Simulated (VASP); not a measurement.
A run of VASP 6.6.1:

The input INCAR:

```
SYSTEM = B32N31
PREC     = Accurate       ! precision mode
ENCUT    = 520            ! plane-wave cutoff, eV
EDIFF    = 1E-6           ! SCF threshold, eV
ISMEAR   = -1             ! smearing method
SIGMA    = 0.05           ! smearing width, eV
LREAL    = Auto         
LASPH    = .True.         ! aspherical terms in the spheres
NELM     = 200            ! most SCF steps
ALGO     = Normal         ! electronic algorithm
ISIF     = 2              ! what is computed and relaxed
LWAVE    = .False.        ! write WAVECAR
LCHARG   = .True.         ! write CHGCAR
ISPIN    = 2              ! spin polarisation
MAGMOM   = 0 0 0 0 0 0 0 0.25 0 0 0 0 0 0 0 0.25 0 0 0 0 0 0 0 0.25 0 0 0 0 0 0 0 0.25 0 0 0 0 0 0 0 0 0 0 0 0 0 0 0 0 0 0 0 0 0 0 0 0 0 0 0 0 0 0 0 ! initial moments
LORBIT   = 11             ! projections on sites
GGA      = PS             ! functional
LELF     = .True.         ! ELF
LVHAR    = .True.       
NBANDS   = 166            ! bands
NELECT   = 249.0        
ISYM     = -1           
GGA_COMPAT= .False.
```

File KPOINTS:

```
explicit points
1
Reciprocal
  0.25000000   0.25000000   0.25000000 1
```

POSCAR

```
B32N31
1.0
    7.2115910000      0.0000000000      0.0000000000
    0.0000000000      7.2115910000      0.0000000000
    0.0000000000      0.0000000000      7.2115910000
B N
32 31
Direct
    0.0001430000      0.0003320000      0.9995520000
    0.0018560000      0.0020360000      0.4977700000
    0.0018610000      0.4985440000      0.0012600000
    0.0008290000      0.5010100000      0.5002220000
    0.4983730000      0.0020580000      0.0012660000
    0.5008320000      0.0009890000      0.5002100000
    0.5008490000      0.5009850000      0.0002060000
    0.4813850000      0.4814980000      0.4807280000
    0.2499150000      0.2501150000      0.9994170000
    0.2479440000      0.2481140000      0.4973320000
    0.2482620000      0.7522360000      0.0013560000
    0.2493010000      0.7494580000      0.5002480000
    0.7520750000      0.2485060000      0.0013010000
    0.7492850000      0.2494390000      0.5002820000
    0.7494340000      0.7495720000      0.0002860000
    0.7680510000      0.7681680000      0.4816140000
    0.2499060000      0.0002060000      0.2493320000
    0.2482680000      0.0021250000      0.7514830000
    0.2479590000      0.4981020000      0.2473280000
    0.2492750000      0.5010430000      0.7486650000
    0.7520660000      0.0020930000      0.2477160000
    0.7494450000      0.0010660000      0.7487990000
    0.7492680000      0.5010340000      0.2486700000
    0.7680310000      0.4824120000      0.7673680000
    0.0000340000      0.2501010000      0.2493090000
    0.0019120000      0.2484930000      0.7514480000
    0.0019220000      0.7522210000      0.2477100000
    0.0008760000      0.7495540000      0.7487790000
    0.4979490000      0.2480990000      0.2473230000
    0.5009000000      0.2494430000      0.7486560000
    0.5008790000      0.7494430000      0.2486620000
    0.4820920000      0.7683580000      0.7675790000
    0.1253310000      0.1255380000      0.1247720000
    0.1254030000      0.1255770000      0.6246260000
    0.1253900000      0.6254070000      0.1247930000
    0.1253260000      0.6255380000      0.6247810000
    0.6252270000      0.1255990000      0.1248130000
    0.6253980000      0.1255180000      0.6247820000
    0.6253870000      0.6255400000      0.1247320000
    0.3754850000      0.3756840000      0.1242060000
    0.3770370000      0.3771620000      0.6246090000
    0.3756180000      0.8752920000      0.1253410000
    0.3768410000      0.8739630000      0.6245040000
    0.8751270000      0.3758210000      0.1253230000
    0.8738520000      0.3769780000      0.6245660000
    0.8752000000      0.8753730000      0.1242520000
    0.8739800000      0.8741230000      0.6248730000
    0.3754890000      0.1249630000      0.3748970000
    0.3756180000      0.1261140000      0.8745240000
    0.3770080000      0.6253820000      0.3763960000
    0.3768230000      0.6253000000      0.8732170000
    0.8751170000      0.1261100000      0.3750510000
    0.8751990000      0.1250410000      0.8745890000
    0.8738680000      0.6253210000      0.3762020000
    0.8739740000      0.6256250000      0.8733150000
    0.1247760000      0.3756950000      0.3749140000
    0.1259240000      0.3758150000      0.8745290000
    0.1259370000      0.8753010000      0.3750420000
    0.1248380000      0.8753780000      0.8745960000
    0.6251610000      0.3771530000      0.3763690000
    0.6252180000      0.3769750000      0.8732280000
    0.6251840000      0.8739900000      0.3762090000
    0.6255190000      0.8741650000      0.8733720000
```

Potentials or basis: VASP PAW PBE potentials, release 64 (B, N).

Launch:

```bash
$ cat potpaw_PBE.64/B/POTCAR potpaw_PBE.64/N/POTCAR > POTCAR
$ mpirun -np 1 vasp_std > vasp.out
```

Hardware: 1 thread of Intel(R) Xeon(R) Platinum 8488C (Sapphire Rapids), on a shared host.

Q: How long does it take, and how much memory?

A: Wall time 4 min on 1 thread of Intel(R) Xeon(R) Platinum 8488C (Sapphire Rapids), on a shared host, peak memory 0.54 GiB. Counts: scf iterations 16, k points 1.
